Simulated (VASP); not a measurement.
# SbPt (Fm-3m) in VASP: settings compared

The runs below take SbPt through single point, relaxation of cell and atoms, with RPBE, PBE.

All numbers are computed with VASP 6.6.1; they aren't measurements. Logs are shortened: lines on timing, memory, paths and dates and some standing lists are left out, and cuts for length are marked.

### 1 The cell of the first run

Symmetry: Fm-3m, No. 225, cubic system. The conventional cell has a = 5.583 Å, b = 5.583 Å, c = 5.583 Å, α = 90.00°, β = 90.00°, γ = 90.00°. Pt (site symmetry m-3m) has 6 Sb at 2.79 Å within 3.7 Å. Within 3.7 Å of Sb (site symmetry m-3m) lie 6 Pt at 2.79 Å.

### 2 Single point, RPBE

The input, INCAR:

```
SYSTEM = SbPt
ALGO = Normal ; EDIFF = 1E-6
ENCUT = 500 ; GGA = RP
GGA_COMPAT = .FALSE. ; ISIF = 2
ISMEAR = 1 ; LASPH = .TRUE.
LCHARG = .TRUE. ; LELF = .TRUE.
LREAL = .FALSE. ; LVHAR = .TRUE.
LWAVE = .FALSE. ; NBANDS = 14
NELM = 120 ; PREC = Accurate
SIGMA = 0.0709
```

The input, KPOINTS:

```
k-points
0
G
  6 6 6
  0 0 0
```

The input, POSCAR:

```
SbPt
1.0
    0.0000000000      2.7912982985      2.7912982985
    2.7912982985      0.0000000000      2.7912982985
    2.7912982985      2.7912982985      0.0000000000
Pt Sb
1 1
Direct
    0.0000000000      0.0000000000      0.0000000000
    0.5000000000      0.5000000000      0.5000000000
```

Potentials or basis: VASP PAW PBE potentials, release 64 (Pt, Sb).

Run with:

```bash
cat potpaw_PBE.64/Pt/POTCAR potpaw_PBE.64/Sb/POTCAR > POTCAR
mpirun -np 1 vasp_std > vasp.out
```

OUTCAR:

```text
SYSTEM = SbPt
   EDIFF = 1E-6
   ENCUT = 500
   GGA = RP
   ISIF = 2
   ISMEAR = 1
   LASPH = .TRUE.
   LREAL = .FALSE.
   NELM = 120
   PREC = Accurate

 ion  position               nearest neighbor table
   1  0.000  0.000  0.000-   2 2.79   2 2.79   2 2.79   2 2.79   2 2.79   2 2.79
   2  0.500  0.500  0.500-   1 2.79   1 2.79   1 2.79   1 2.79   1 2.79   1 2.79

  LATTYP: Found a face centered cubic cell.
 ALAT       =     5.5825965970

  Lattice vectors:

 A1 = (   0.0000000000,   2.7912982985,   2.7912982985)
 A2 = (   2.7912982985,   0.0000000000,   2.7912982985)
 A3 = (   2.7912982985,   2.7912982985,   0.0000000000)

Analysis of symmetry for initial positions (statically):
=====================================================================
 Subroutine PRICEL returns:
 Original cell was already a primitive cell.

 Routine SETGRP: Setting up the symmetry group for a
 face centered cubic supercell.

 Subroutine GETGRP returns: Found 48 space group operations
 (whereof 48 operations were pure point group operations)
 out of a pool of 48 trial point group operations.

The static configuration has the point symmetry O_h .

Analysis of symmetry for dynamics (positions and initial velocities):
=====================================================================
 Subroutine PRICEL returns:
 Original cell was already a primitive cell.

 Routine SETGRP: Setting up the symmetry group for a
 face centered cubic supercell.

 Subroutine GETGRP returns: Found 48 space group operations
 (whereof 48 operations were pure point group operations)
 out of a pool of 48 trial point group operations.

The dynamic configuration has the point symmetry O_h .

 Subroutine INISYM returns: Found 48 space group operations
 (whereof 48 operations are pure point group operations),
 and found     1 'primitive' translations

----------------------------------------------------------------------------------------

                                     Primitive cell

  volume of cell :      43.4959

  direct lattice vectors                    reciprocal lattice vectors
     0.000000000  2.791298299  2.791298299    -0.179128114  0.179128114  0.179128114
     2.791298299  0.000000000  2.791298299     0.179128114 -0.179128114  0.179128114
     2.791298299  2.791298299  0.000000000     0.179128114  0.179128114 -0.179128114

  length of vectors
     3.947491910  3.947491910  3.947491910     0.310258995  0.310258995  0.310258995

  position of ions in fractional coordinates (direct lattice)
     0.000000000  0.000000000  0.000000000
     0.500000000  0.500000000  0.500000000

  ion indices of the primitive-cell ions
   primitive index   ion index
                 1           1
                 2           2

----------------------------------------------------------------------------------------

 KPOINTS: k-points

Automatic generation of k-mesh.
 Grid dimensions read from file:
 generate k-points for:    6    6    6

 Generating k-lattice:

  Cartesian coordinates                     Fractional coordinates (reciprocal lattice)
    -0.029854686  0.029854686  0.029854686     0.166666667  0.000000000  0.000000000
     0.029854686 -0.029854686  0.029854686     0.000000000  0.166666667  0.000000000
     0.029854686  0.029854686 -0.029854686     0.000000000  0.000000000  0.166666667

  Length of vectors
     0.051709832  0.051709832  0.051709832

  Shift w.r.t. Gamma in fractional coordinates (k-lattice)
     0.000000000  0.000000000  0.000000000

 Subroutine IBZKPT returns following result:
 ===========================================

 Found     16 irreducible k-points:

 Following reciprocal coordinates:
            Coordinates               Weight
  0.000000  0.000000  0.000000      1.000000
  0.166667  0.000000  0.000000      8.000000
  0.333333  0.000000  0.000000      8.000000
  0.500000  0.000000  0.000000      4.000000
  0.166667  0.166667  0.000000      6.000000
  0.333333  0.166667  0.000000     24.000000
[... 8 lines left out ...]
 -0.333333  0.333333  0.166667     24.000000
 -0.333333  0.500000  0.166667     12.000000
   k-points           NKPTS =     16   k-points in BZ     NKDIM =     16   number of bands    NBANDS=     14
   number of dos      NEDOS =    301   number of ions     NIONS =      2
   total plane-waves  NPLWV =  27000
   dimension x,y,z NGX =    30 NGY =   30 NGZ =   30
   dimension x,y,z NGXF=    60 NGYF=   60 NGZF=   60
   ions per type =               1   1
   NGX,Y,Z   is equivalent  to a cutoff of  12.63, 12.63, 12.63 a.u.
   NGXF,Y,Z  is equivalent  to a cutoff of  25.27, 25.27, 25.27 a.u.
 SYSTEM =  SbPt
   PREC   = accura    normal or accurate (medium, high low for compatibility)
   ISTART =      0    job   : 0-new  1-cont  2-samecut
   ICHARG =      2    charge: 1-file 2-atom 10-const
   ISPIN  =      1    spin polarized calculation?
   LNONCOLLINEAR =      F non collinear calculations
   LSORBIT =      F    spin-orbit coupling
   LASPH  =      T    aspherical Exc in radial PAW
   ENCUT  =  500.0 eV  36.75 Ry    6.06 a.u.   7.20  7.20  7.20*2*pi/ulx,y,z
   NELM   =    120;   NELMIN=  2; NELMDL= -5     # of ELM steps
   EDIFF  = 0.1E-05   stopping-criterion for ELM
   LREAL  =      F    real-space projection
   EDIFFG = 0.1E-04   stopping-criterion for IOM
   NSW    =      0    number of steps for IOM
   IBRION =     -1    ionic relax: 0-MD 1-quasi-New 2-CG
   NFREE  =      0    steps in history (QN), initial steepest desc. (CG)
   ISIF   =      2    stress and relaxation
   ISYM   =      2    0-nonsym 1-usesym 2-fastsym
   POTIM  = 0.5000    time-step for ionic-motion
   TEBEG  =    0.0;   TEEND  =   0.0 temperature during run
   PSTRESS=    0.0 pullay stress
   NELECT =      15.0000    total number of electrons
   NUPDOWN=      -1.0000    fix difference up-down
   EMIN   =  10.00;   EMAX   =-10.00  energy-range for DOS
   EFERMI =   0.00;   METHOD = LEGACY
   ISMEAR =     1;   SIGMA  =   0.07  broadening in eV -4-tet -1-fermi 0-gaus
   EFERMI_NEDOS =   21; number of points for ismear=-14 and -15
   IALGO  =     38    algorithm
   IMIX   =      4    mixing-type and parameters
     AMIX     =   0.40;   BMIX     =  1.00
     AMIX_MAG =   1.60;   BMIX_MAG =  1.00
  volume/ion in A,a.u.               =      21.75       146.76
  Fermi-wavevector in a.u.,A,eV,Ry     =   1.148036  2.169474 17.932310  1.317988
  Thomas-Fermi vector in A             =   2.284713
   LORBIT       =      0    0 simple, 1 ext, 2 COOP (PROOUT), +10 PAW based schemes
   GGA     = RP    functional components
   LHFCALC =     F    Hartree Fock is set to
   AEXX    =    0.0000 exact exchange contribution
   IVDW    =     0    specifies the selected vdW correction
   LEPSILON=     F    determine dielectric tensor
   LRPA    =     F    only Hartree local field effects (RPA)
 non-spin polarized calculation
 Methfessel and Paxton  Order N= 1 SIGMA  =   0.07
  energy-cutoff  :      500.00
  volume of cell :       43.50
 maximum number of plane-waves:      1125
 NGX is ok and might be reduce to    30
   NGX = 15   NGY = 15   NGZ = 15

 number of electron      15.0000001 magnetization

 Free energy of the ion-electron system (eV)
  ---------------------------------------------------
  ext. energy  EPLUGINS =         0.00000000
  ---------------------------------------------------
  free energy    TOTEN  =        -9.76096366 eV

  energy without entropy =       -9.75786396  energy(sigma->0) =       -9.75993043

 E-fermi :   8.8371     XC(G=0): -11.0802

 val. band max:        8.8265185529   @ k =   0.5000   0.3333   0.0000
 cond. band min:       8.8675355539   @ k =  -0.3333   0.3333   0.1667
 fundamental gap:      0.0410170010
 Fermi energy:         8.8370710826

 k-point     1 :       0.0000    0.0000    0.0000
  band No.  band energies     occupation
      1      -3.1006      2.00000
      2       5.6933      2.00000
      3       5.6933      2.00000
      4       5.6933      2.00000
      5       5.7438      2.00000
      6       5.7438      2.00000
      7      10.0767     -0.00000
      8      10.0767     -0.00000
      9      10.0767     -0.00000
     10      13.2420      0.00000
     11      16.9430      0.00000
     12      19.1132      0.00000
     13      19.1132      0.00000
     14      19.1132      0.00000

 k-point     2 :       0.1667    0.0000    0.0000
  band No.  band energies     occupation
      1      -2.6996      2.00000
      2       5.2759      2.00000
      3       5.2759      2.00000
      4       5.2919      2.00000
      5       5.8551      2.00000
      6       5.8551      2.00000
      7       8.2517      2.00000
      8      10.8354      0.00000
      9      10.8354      0.00000
     10      14.8976      0.00000
     11      16.4574      0.00000
     12      17.6566      0.00000
     13      17.6566      0.00000
     14      18.0951      0.00000

 k-point     3 :       0.3333    0.0000    0.0000
  band No.  band energies     occupation
      1      -1.5863      2.00000
      2       3.5955      2.00000
      3       4.5975      2.00000
      4       4.5975      2.00000
      5       6.1942      2.00000
      6       6.1942      2.00000
      7       7.0052      2.00000
      8      12.2722      0.00000
      9      12.2722      0.00000
     10      13.7566      0.00000
     11      15.6432      0.00000
     12      15.6432      0.00000
     13      17.3801      0.00000
     14      19.7339      0.00000

 k-point     4 :       0.5000    0.0000    0.0000
  band No.  band energies     occupation
      1      -0.5600      2.00000
      2       2.1266      2.00000
      3       4.3241      2.00000
      4       4.3241      2.00000
      5       6.3833      2.00000
      6       6.3833      2.00000
      7       6.8141      2.00000
      8      13.0320      0.00000
      9      13.3037      0.00000
     10      13.3037      0.00000
     11      14.4174      0.00000
     12      14.4174      0.00000
     13      17.4678      0.00000
     14      21.4174      0.00000

 k-point     5 :       0.1667    0.1667    0.0000
  band No.  band energies     occupation
      1      -2.5845      2.00000
      2       4.6968      2.00000
      3       5.5083      2.00000
      4       5.7014      2.00000
      5       5.7014      2.00000
      6       5.8292      2.00000
      7       9.4877     -0.00000
      8       9.7744     -0.00000
      9       9.7744     -0.00000
     10      15.0054      0.00000
     11      16.5060      0.00000
[... 140 lines left out ...]
 k-point    14 :       0.5000    0.3333    0.1667
  band No.  band energies     occupation
      1      -1.0278      2.00000
      2       3.4420      2.00000
      3       4.7490      2.00000
      4       4.8181      2.00000
      5       6.2254      2.00000
      6       6.5115      2.00000
      7       7.4346      2.00000
      8       8.3768      2.00000
      9      10.3431      0.00000
     10      13.5284      0.00000
     11      16.2165      0.00000
     12      16.6765      0.00000
     13      20.0713      0.00000
     14      20.1486      0.00000

 k-point    15 :      -0.3333    0.3333    0.1667
  band No.  band energies     occupation
      1      -0.5471      2.00000
      2       3.3165      2.00000
      3       4.5124      2.00000
      4       4.6529      2.00000
      5       6.4026      2.00000
      6       6.6465      2.00000
      7       6.7188      2.00000
      8       8.8675      0.34186
      9       8.9944     -0.00738
     10      14.9933      0.00000
     11      15.1991      0.00000
     12      18.1170      0.00000
     13      18.4619      0.00000
     14      20.6689      0.00000

 k-point    16 :      -0.3333    0.5000    0.1667
  band No.  band energies     occupation
      1      -0.6452      2.00000
      2       4.4341      2.00000
      3       4.5200      2.00000
      4       4.7275      2.00000
      5       6.6821      2.00000
      6       6.8475      2.00000
      7       7.0194      2.00000
      8       7.4503      2.00000
      9       7.7519      2.00000
     10      13.0216      0.00000
     11      16.6943      0.00000
     12      18.4299      0.00000
     13      19.0262      0.00000
     14      22.7479      0.00000

------------------------ aborting loop because EDIFF is reached ----------------------------------------

  FORCE on cell =-STRESS in cart. coord.  units (eV):
  Direction    XX          YY          ZZ          XY          YZ          ZX
  --------------------------------------------------------------------------------------
  -------------------------------------------------------------------------------------
  Total       -0.1047506     -0.1047506     -0.1047506      0.0000000      0.0000000     -0.0000000
  in kB       -3.8584994     -3.8584994     -3.8584994      0.0000000      0.0000000     -0.0000000
  external PRESSURE =      -3.8584994 kB  Pullay stress =       0.0000000 kB

 VOLUME and BASIS-vectors are now :
 -----------------------------------------------------------------------------
  energy-cutoff  :      500.00
  volume of cell :       43.50
      direct lattice vectors                 reciprocal lattice vectors
     0.000000000  2.791298299  2.791298299    -0.179128114  0.179128114  0.179128114
     2.791298299  0.000000000  2.791298299     0.179128114 -0.179128114  0.179128114
     2.791298299  2.791298299  0.000000000     0.179128114  0.179128114 -0.179128114

 POSITION                                       TOTAL-FORCE (eV/Angst)
 -----------------------------------------------------------------------------------
      0.00000      0.00000      0.00000        -0.000000     -0.000000     -0.000000
      2.79130      2.79130      2.79130         0.000000      0.000000      0.000000
 -----------------------------------------------------------------------------------
    total drift:                               -0.000000      0.000000      0.000000

  FREE ENERGIE OF THE ION-ELECTRON SYSTEM (eV)
  ---------------------------------------------------
  free  energy   TOTEN  =        -9.7609636640 eV

  energy  without entropy=       -9.7578639612  energy(sigma->0) =       -9.75993043
```

It took 22 s on 1 thread of Intel Xeon Platinum 8259CL at 2.50GHz (Skylake/Cascade Lake), shared host; peak memory 0.17 GiB.

Results:

- Free energy: -9.7610 eV
- Pressure: -0.4 GPa
- Band gap on the k mesh: zero (an odd number of electrons rules out a gap without spin polarisation)

Levels at points of the mesh, in eV from the Fermi level:
```tsv
k point	band 3	band 4	band 5	band 6	band 7	band 8	band 9	band 10	band 11	band 12
(0.00, 0.00, 0.00)	-3.14	-3.14	-3.09	-3.09	1.24	1.24	1.24	4.40	8.11	10.28
(0.50, 0.00, 0.00)	-4.51	-4.51	-2.45	-2.45	-2.02	4.19	4.47	4.47	5.58	5.58
(0.50, 0.50, 0.00)	-3.83	-2.74	-2.15	-2.15	-1.55	-1.37	-1.37	0.87	7.23	13.16
```

Caveat: the PAW data sets were made with another functional, which shifts forces and pressure a little; spin-orbit coupling is left out, which moves the levels of the heavy elements.

(Continued in part 2 of 2.)

The gap in the log of VASP goes by the Fermi energy; the results here count the filled bands.